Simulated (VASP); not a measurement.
A run of VASP 6.6.1 is set up as follows.

Contents of INCAR:

```
SYSTEM = Ge
PREC = Accurate
ENCUT = 500
EDIFF = 1E-6
ISMEAR = 1
SIGMA = 0.1
LREAL = .False.
LASPH = .True.
NELM = 120
ALGO = Normal
ISIF = 2
LWAVE = .False.
LCHARG = .False.
GGA = PS
NBANDS = 21
GGA_COMPAT = .False.
```

The input KPOINTS:

```
regular mesh
0
Gamma
  11 11 6
  0 0 0
```

File POSCAR:

```
Ge
1.0
    1.4880529300     -2.5946896100      0.0000000000
    1.4880529300      2.5946896100      0.0000000000
    0.0000000000      0.0000000000      4.7275957900
Ge
2
Direct
    0.6665533700      0.3334466300      0.2500000000
    0.3334466300      0.6665533700      0.7500000000
```

Potentials or basis: VASP PAW PBE potentials, release 64 (Ge_d).

The run is started by

```console
$ cat potpaw_PBE.64/Ge_d/POTCAR > POTCAR
$ mpirun -np 1 vasp_std > vasp.out
```

(1) Estimate the largest force.

(2) Predict the pressure.

(3) What does it give for the band gap on the k mesh?

Results:

(1) 0.008 eV/Å.

(2) 0.3 GPa.

(3) zero (bands 14 and 15 overlap by 9.37 eV).

Caveat: the stress differs along the axes, from -2 to 5 GPa; the PAW data sets were made with another functional, which shifts forces and pressure a little.

Timing: the PBEsol single point behind this (2 atoms in its input) needed 84 s (wall time) on one MPI rank of Intel Xeon 8481C. The host was shared with other jobs.
